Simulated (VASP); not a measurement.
# Fe5Co in VASP: notebook, part 3 of 3

VASP 6.6.1.

## 7. Single point, PBE

Input file INCAR:

```
PREC = Accurate ; ENCUT = 520
EDIFF = 1E-6 ; ISMEAR = -1
SIGMA = 0.05 ; LREAL = Auto
LASPH = T ; NELM = 60
ALGO = Normal ; ISIF = 2
LWAVE = F ; LCHARG = T
GGA = PE ; LELF = T
LVHAR = T ; ISYM = 0
NBANDS = 116
```

Input file KPOINTS:

```
Automatic mesh
0
Gamma
  1 1 1
  0.25 0.25 0.25
```

Input file POSCAR:

```
Fe5Co
1.0
    6.5850490000     -0.2081250000      0.1148480000
   -0.2081250000      6.4634040000     -0.0780520000
    0.1148480000     -0.0780520000      6.5184220000
Fe Co
20 4
Direct
    0.0011903343      0.1626564044      0.3134617474
    0.8427960521      0.8428235868      0.1297136984
    0.5230015665      0.3296318347      0.4974634567
    0.6741913968      1.0068861248      0.5066330382
    0.3446506890      0.4822904757      0.8327879499
    0.5144589624      0.8274574350      1.0176154788
    0.1915519774     -0.0116203677      1.0144917966
    0.3515912053      0.3067970771      0.1618733152
    0.6745639661      0.1799108618      0.1810582500
    0.8397667185     -0.0024686281      0.8338519339
    0.5340052025      0.6529366054      0.3263879783
    0.3539850232     -0.0077395830      0.3429356734
    0.1817114613      0.6668726414      0.1638599872
    0.1830593540      0.4877137037      0.4850288965
    0.4891122151      0.1549862343      0.8236069137
    0.0242773407      0.6532230393      0.8185912420
    0.1841967184      0.1593241224      0.6665585538
    0.6722788535      0.6685171799      0.6582608829
    0.8629616238      0.5050727966      0.3232158834
    0.0134528954      0.3473203376      1.0016114343
    0.3517784378      0.8255407442      0.6806162682
    0.8425386994      0.3363540380      0.6786714976
   -0.0008673484      0.8412983069      0.4853348907
    0.6866685965      0.4952985899     -0.0021013474
```

Potentials or basis: VASP PAW PBE potentials, release 64 (Fe, Co).

On the command line:

```sh
$ cat potpaw_PBE.64/Fe/POTCAR potpaw_PBE.64/Co/POTCAR > POTCAR
$ mpirun -np 1 vasp_std > vasp.out
```

OUTCAR:

```text
PREC = Accurate
   ENCUT = 520
   EDIFF = 1E-6
   ISMEAR = -1
   LREAL = Auto
   LASPH = T
   NELM = 60
   ISIF = 2
   GGA = PE
   ISYM = 0

 ion  position               nearest neighbor table
   1  0.001  0.163  0.313-   9 2.36  20 2.38  23 2.38  19 2.45   2 2.55   7 2.56  14 2.60   8 2.60
                             4 2.61  17 2.64  12 2.65  22 2.80
   2  0.843  0.843  0.130-  10 2.20   6 2.30   9 2.52   7 2.52   1 2.55  24 2.55  19 2.56  23 2.57
                            13 2.59  11 2.62  16 2.63   4 2.87
   3  0.523  0.330  0.497-   4 2.37  11 2.39  15 2.43  22 2.45   9 2.46   8 2.49  14 2.53  18 2.56
                            12 2.58  17 2.64   5 2.64  19 2.67
   4  0.674  0.007  0.507-   3 2.37  12 2.39  18 2.42   9 2.42  10 2.43  23 2.45  15 2.56  22 2.59
                            21 2.60   1 2.61  11 2.67   2 2.87
   5  0.345  0.482  0.833-  15 2.37  16 2.45  21 2.45   8 2.46  17 2.52  20 2.52  24 2.53  14 2.54
                            18 2.64   3 2.64  13 2.67   6 2.71
   6  0.514  0.827  0.018-   2 2.30  11 2.34   7 2.43  21 2.48  24 2.49  15 2.51  13 2.53  12 2.57
                            10 2.61   9 2.66   5 2.71  18 2.73
   7  0.192  0.988  0.014-  13 2.31  12 2.43   6 2.43   8 2.44  15 2.49   2 2.52  17 2.55   1 2.56
[... 212 lines left out ...]
      3       0.3516      2.00000
      4       0.3967      2.00000
      5       1.4646      2.00000
      6       1.5882      2.00000
[... 102 lines left out ...]
    109       6.5982      0.00055
    110       6.6349      0.00026
 [bands above 110 left out]

------------------------ aborting loop because EDIFF is reached ----------------------------------------

  FORCE on cell =-STRESS in cart. coord.  units (eV):
  Direction    XX          YY          ZZ          XY          YZ          ZX
  --------------------------------------------------------------------------------------
  -------------------------------------------------------------------------------------
  Total      -43.9800316    -34.4673277    -40.6564944     -1.2244385     -9.5584531     10.3898020
  in kB     -254.3526076   -199.3371620   -235.1313767     -7.0813759    -55.2800302     60.0880248
  external PRESSURE =    -229.6070488 kB  Pullay stress =       0.0000000 kB

 VOLUME and BASIS-vectors are now :
 -----------------------------------------------------------------------------
  energy-cutoff  :      520.00
  volume of cell :      277.03
      direct lattice vectors                 reciprocal lattice vectors
     6.585049000 -0.208125000  0.114848000     0.152058621  0.004864718 -0.002620869
    -0.208125000  6.463404000 -0.078052000     0.004864718  0.154895245  0.001769014
     0.114848000 -0.078052000  6.518422000    -0.002620869  0.001769014  0.153478722

 POSITION                                       TOTAL-FORCE (eV/Angst)
 -----------------------------------------------------------------------------------
      0.00999      1.02660      2.03072         0.911503      0.200057      0.766429
      5.38934      5.26198      0.87654         0.321795     -0.720795      1.790493
      3.43252      1.98287      3.27701        -0.855209     -0.134336     -0.012292
      4.49634     -0.13535      3.37934         0.405063     -0.372354     -0.167547
      2.26481      2.98051      5.43040         0.058791      0.578302     -0.041124
      3.21755      5.23975      0.10932        -0.447049      0.066305     -0.964558
[... 16 lines left out ...]
      6.45998      5.19183      3.21270         0.317610     -0.772334      0.325285
      4.53327      2.98051      6.54493        -0.380033      0.458977     -0.219280
 -----------------------------------------------------------------------------------
    total drift:                               -0.005808      0.002365     -0.002370

  FREE ENERGIE OF THE ION-ELECTRON SYSTEM (eV)
  ---------------------------------------------------
  free  energy   TOTEN  =      -186.2819626650 eV

  energy  without entropy=     -185.9322417618  energy(sigma->0) =     -186.10710221
```

stdout:

```text
POSCAR found type information on POSCAR FeCo
 POSCAR found :  2 types and      24 ions
 scaLAPACK will be used
 LDA part: xc-table for (Slater+PW92), standard interpolation
 POSCAR, INCAR and KPOINTS ok, starting setup
 FFT: planning ... GRIDC
 FFT: planning ... GRID_SOFT
 FFT: planning ... GRID
 WAVECAR not read
 entering main loop
```

Wall time 4.1 min (1 thread of Intel Xeon Platinum 8259CL at 2.50GHz (Skylake/Cascade Lake), shared host); peak memory 0.36 GiB.

What came out:

- Free energy: -186.2820 eV
- Pressure: -23.0 GPa
- Largest force: 1.957 eV/Å

Forces in eV/Å, atoms in the order of the input:
```
Fe   0.912  0.200  0.766
Fe   0.322 -0.721  1.790
Fe  -0.855 -0.134 -0.012
Fe   0.405 -0.372 -0.168
Fe   0.059  0.578 -0.041
Fe  -0.447  0.066 -0.965
Fe  -0.411  0.801 -0.686
Fe  -0.842  1.223  0.359
Fe   0.382 -1.291 -0.715
Fe   0.525  0.194 -0.741
Fe  -0.592  0.502  0.082
Fe  -0.264  0.063 -0.086
Fe   0.298 -0.651  0.082
Fe   0.111  0.507  0.433
Fe   1.435  0.149  0.671
Fe  -0.337  0.744  0.258
Fe  -0.724 -0.067 -0.428
Fe   0.474 -0.213  0.344
Fe  -0.521 -0.246  0.323
Fe   0.279 -1.010 -0.175
Co  -0.467  0.082 -0.402
Co   0.322 -0.092 -0.797
Co   0.318 -0.772  0.325
Co  -0.380  0.459 -0.219
```

Stress tensor (GPa, compression positive):
```
-25.44  -0.71   6.01
 -0.71 -19.93  -5.53
  6.01  -5.53 -23.51
```

Levels at points of the mesh, in eV from the Fermi level:
| k point | band 95 | band 96 | band 97 | band 98 | band 99 | band 100 | band 101 | band 102 |
| --- | --- | --- | --- | --- | --- | --- | --- | --- |
| (0.25, 0.25, 0.25) | -0.16 | -0.11 | -0.08 | -0.02 | 0.03 | 0.05 | 0.14 | 0.16 |

Caveat: the k points lie up to 0.97 Å⁻¹ apart, too coarse for converged energies, forces and pressures; the atoms stand as in a frame of molecular dynamics; the run has no spin polarisation. Spin polarisation is off, so any magnetic state and its effect on volume and gap are missing.

## 8. The runs side by side

```csv
cell,smearing,pressure (GPa),largest force (eV/Å)
"as given, atomic positions A",fermi-dirac 0.0905 eV,-15.2,2.83
"as given, atomic positions B",fermi-dirac 0.0905 eV,-17.0,3.61
"as given, atomic positions C",fermi-dirac 0.0905 eV,-18.3,2.84
"as given, atomic positions D",fermi-dirac 0.05 eV,-23.2,1.33
"as given, atomic positions E",fermi-dirac 0.05 eV,-23.2,1.80
"as given, atomic positions F",fermi-dirac 0.05 eV,-23.0,1.96
```

Alike in all rows: task single point; level PBE; potentials or basis VASP PAW PBE potentials, release 64 (Fe, Co); no spin polarisation; k mesh 1 × 1 × 1, shifted; cutoff (eV) 520.

Caveats: all runs use coarse meshes; the atoms stand as in a frame of molecular dynamics; the run has no spin polarisation.

Total energies depend on the potentials used, so only differences within one code and one set of settings carry meaning.
